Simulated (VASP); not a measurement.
# Sr (Im-3m) in VASP: notebook, part 2 of 2

VASP 6.6.1.

## Step 3: Single point, BLYP

This run uses another cell than the first one, of 55.56 Å³/atom.

INCAR

```
SYSTEM = Sr
AGGAC = 1.0
AGGAX = 1.0
ALDAC = 0.0
ALDAX = 1.0
ALGO = Normal
EDIFF = 1E-6
ENCUT = 500
GGA = B5
GGA_COMPAT = .False.
ISIF = 2
ISMEAR = -1
LASPH = .True.
LCHARG = .False.
LREAL = .False.
LWAVE = .False.
NBANDS = 11
NELM = 120
PREC = Accurate
SIGMA = 0.1
```

KPOINTS

```
k-points
0
Gamma
  9 9 9
  0 0 0
```

POSCAR

```
Sr
1.0
   -2.4037901702      2.4037901702      2.4037901702
    2.4037901702     -2.4037901702      2.4037901702
    2.4037901702      2.4037901702     -2.4037901702
Sr
1
Direct
    0.0000000000      0.0000000000      0.0000000000
```

Potentials or basis: VASP PAW PBE potentials, release 64 (Sr_sv).

Launch:

```sh
$ cat potpaw_PBE.64/Sr_sv/POTCAR > POTCAR
$ mpirun -np 1 vasp_std > vasp.out
```

OUTCAR:

```text
SYSTEM = Sr
   EDIFF = 1E-6
   ENCUT = 500
   GGA = B5
   ISIF = 2
   ISMEAR = -1
   LASPH = .True.
   LREAL = .False.
   NELM = 120
   PREC = Accurate

 ion  position               nearest neighbor table
   1  0.000  0.000  0.000-

  LATTYP: Found a body centered cubic cell.
 ALAT       =     4.8075803404

  Lattice vectors:

 A1 = (  -2.4037901702,   2.4037901702,   2.4037901702)
 A2 = (   2.4037901702,  -2.4037901702,   2.4037901702)
 A3 = (   2.4037901702,   2.4037901702,  -2.4037901702)

Analysis of symmetry for initial positions (statically):
=====================================================================
 Subroutine PRICEL returns:
 Original cell was already a primitive cell.

 Routine SETGRP: Setting up the symmetry group for a
 body centered cubic supercell.

 Subroutine GETGRP returns: Found 48 space group operations
 (whereof 48 operations were pure point group operations)
 out of a pool of 48 trial point group operations.

The static configuration has the point symmetry O_h .

Analysis of symmetry for dynamics (positions and initial velocities):
[... 156 lines left out ...]
 E-fermi :   2.0018     XC(G=0):  -6.8689

 val. band max:        1.9987848109   @ k =  -0.4444  -0.4444   0.2222
 cond. band min:       2.0451133378   @ k =  -0.4444  -0.4444   0.2222
 fundamental gap:      0.0463285269
 Fermi energy:         2.0018486913

 k-point     1 :       0.0000    0.0000    0.0000
  band No.  band energies     occupation
      1     -34.7122      2.00000
      2     -16.6621      2.00000
      3     -16.6621      2.00000
      4     -16.6621      2.00000
      5      -1.5823      2.00000
      6       4.1969      0.00000
      7       4.1969      0.00000
      8       4.1969      0.00000
      9       5.4629      0.00000
     10       5.4629      0.00000
     11      10.1688      0.00000
[... 309 lines left out ...]
 k-point    24 :      -0.4444   -0.4444    0.1111
  band No.  band energies     occupation
      1     -34.6949      2.00000
      2     -16.8335      2.00000
      3     -16.7542      2.00000
      4     -16.6925      2.00000
      5       1.5371      1.98100
      6       2.1897      0.26511
      7       3.1901      0.00001
      8       4.6335      0.00000
      9       5.8591      0.00000
     10       7.1348      0.00000
     11       7.1768      0.00000

 [... further k-points ...]
[... 5 lines left out ...]
  --------------------------------------------------------------------------------------
  -------------------------------------------------------------------------------------
  Total       -0.0018380     -0.0018380     -0.0018380      0.0000000      0.0000000     -0.0000000
  in kB       -0.0530042     -0.0530042     -0.0530042      0.0000000      0.0000000     -0.0000000
  external PRESSURE =      -0.0530042 kB  Pullay stress =       0.0000000 kB

 VOLUME and BASIS-vectors are now :
 -----------------------------------------------------------------------------
  energy-cutoff  :      500.00
  volume of cell :       55.56
      direct lattice vectors                 reciprocal lattice vectors
    -2.403790170  2.403790170  2.403790170     0.000000000  0.208004844  0.208004844
     2.403790170 -2.403790170  2.403790170     0.208004844  0.000000000  0.208004844
     2.403790170  2.403790170 -2.403790170     0.208004844  0.208004844  0.000000000

 POSITION                                       TOTAL-FORCE (eV/Angst)
 -----------------------------------------------------------------------------------
      0.00000      0.00000      0.00000        -0.000000      0.000000     -0.000000
 -----------------------------------------------------------------------------------
    total drift:                               -0.000000     -0.000000      0.000000

  FREE ENERGIE OF THE ION-ELECTRON SYSTEM (eV)
  ---------------------------------------------------
  free  energy   TOTEN  =        -0.9465352233 eV

  energy  without entropy=       -0.9021831085  energy(sigma->0) =       -0.92435917
```

OSZICAR:

```text
N       E                     dE             d eps       ncg     rms          rms(c)
DAV:   1     0.340454857458E+02    0.34045E+02   -0.46310E+03   778   0.748E+02
DAV:   2     0.600255042701E+00   -0.33445E+02   -0.32845E+02   908   0.147E+02
DAV:   3    -0.862898048379E+00   -0.14632E+01   -0.14426E+01  1105   0.229E+01
DAV:   4    -0.940074172846E+00   -0.77176E-01   -0.76954E-01  1056   0.479E+00
DAV:   5    -0.941261776803E+00   -0.11876E-02   -0.11874E-02  1078   0.503E-01    0.102E+01
DAV:   6    -0.943297447150E+00   -0.20357E-02   -0.49848E-03   936   0.634E-01    0.594E+00
DAV:   7    -0.945651644366E+00   -0.23542E-02   -0.13308E-02   895   0.898E-01    0.148E-01
DAV:   8    -0.946273132003E+00   -0.62149E-03   -0.15607E-03  1060   0.225E-01    0.411E-02
DAV:   9    -0.946409630573E+00   -0.13650E-03   -0.15806E-04  1095   0.618E-02    0.292E-02
DAV:  10    -0.946531318645E+00   -0.12169E-03   -0.34009E-04   923   0.703E-02    0.297E-02
DAV:  11    -0.946533202505E+00   -0.18839E-05   -0.17805E-06  1048   0.856E-03    0.101E-02
DAV:  12    -0.946535068875E+00   -0.18664E-05   -0.47571E-06   973   0.137E-02    0.796E-03
DAV:  13    -0.946535223285E+00   -0.15441E-06   -0.18249E-07   478   0.272E-03
   1 F= -.94653522E+00 E0= -.92435917E+00  d E =-.443521E-01
```

stdout:

```text
POSCAR found type information on POSCAR Sr
 POSCAR found :  1 types and       1 ions
 scaLAPACK will be used
 -----------------------------------------------------------------------------
|                                                                             |
|                                                                             |
|     You enforced a specific xc type in the INCAR file but a different       |
|     I HOPE YOU KNOW WHAT YOU ARE DOING!                                     |
|                                                                             |
 -----------------------------------------------------------------------------

 LDA part: xc-table for (Slater(with rela. corr.)+VWN5), standard interpolation
 POSCAR, INCAR and KPOINTS ok, starting setup
 FFT: planning ... GRIDC
 FFT: planning ... GRID_SOFT
 FFT: planning ... GRID
 WAVECAR not read
 entering main loop
```

Wall time 26 s (1 thread of Intel Xeon 8481C, shared host); peak memory 0.17 GiB.

Results:

```yaml
Free_energy: -0.9465 eV
Pressure: 0.0 GPa
Band_gap_on_the_k_mesh: zero (bands 5 and 6 overlap by 0.26 eV)
```

Caveat: the PAW data sets were made with another functional, which shifts forces and pressure a little.

The gap in the log of VASP goes by the Fermi energy; the results here count the filled bands.